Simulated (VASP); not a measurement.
Runs of VASP 6.6.1 on Cu. The structure is that of space group P6_3/mmc (No. 194), or close to it. The cells are those of the table. This isn't the form of Cu at room conditions, which is fcc.

| task | level | potentials or basis | cell | k mesh | cutoff (eV) | grid for exact exchange (PRECFOCK) | share of exact exchange | gap on the mesh (eV) | pressure (GPa) |
| --- | --- | --- | --- | --- | --- | --- | --- | --- | --- |
| single point | PBE0 | VASP PAW PBE potentials, release 64 (Cu) | a = 2.534, b = 2.534, c = 4.113 Å, angles 90.0, 90.0, 120.0°, 2 atoms | 8 × 8 × 4 | 520 | Normal | 0.25 | none | 7.6 |
| single point | r2SCAN | VASP PAW PBE potentials, release 64 (Cu_sv_GW) | a = 2.584, b = 2.584, c = 4.193 Å, angles 90.0, 90.0, 120.0°, 2 atoms | 12 × 12 × 7 | 900 | - | - | none | (a) |
| relaxation of cell and atoms | BLYP | VASP PAW PBE potentials, release 64 (Cu_sv_GW) | relaxed from a = 2.534, b = 2.534, c = 4.113 Å, angles 90.0, 90.0, 120.0°, 2 atoms | 12 × 12 × 7 | 820 | - | - | none | 0.0 |
| single point | PBEsol-based global hybrid with 25 % exact exchange | VASP PAW PBE potentials, release 64 (Cu) | a = 2.556, b = 2.556, c = 4.096 Å, angles 90.0, 90.0, 120.0°, 2 atoms | 6 × 6 × 4 | 520 | Normal | 0.25 | none | 0.3 |
| single point | PBE0 | VASP PAW PBE potentials, release 64 (Cu) | a = 2.593, b = 2.593, c = 4.154 Å, angles 90.0, 90.0, 120.0°, 2 atoms | 6 × 6 × 4 | 520 | Normal | 0.25 | none | 0.2 |

Alike in all rows: no spin polarisation; smearing fermi-dirac 0.05 eV.

Q: Fill in the values left out.

A: (a) -8.6.

Caveats: some runs use coarse meshes; the PAW data sets were made with another functional, which shifts forces and pressure a little; the cell stands under tension (at least some runs).

A gap of «none» marks levels without a gap at the run's occupations.

The runs don't all hold the same shells in valence.

Run times: 5 timed runs behind this (inputs of 2 atoms) took 4.3 min to 1.8 h of wall time each (median 42 min), on one MPI rank of various AMD EPYC and Intel Xeon processors. For example: r2SCAN single point, 4.3 min; BLYP cell relaxation, 13 min; PBE0 single point (2 runs), 58 min to 1.8 h each. Launch command: `mpirun -np 1 vasp_std > vasp.out`. Each time covers all that its run computed. The hosts were shared, so the times are rough.
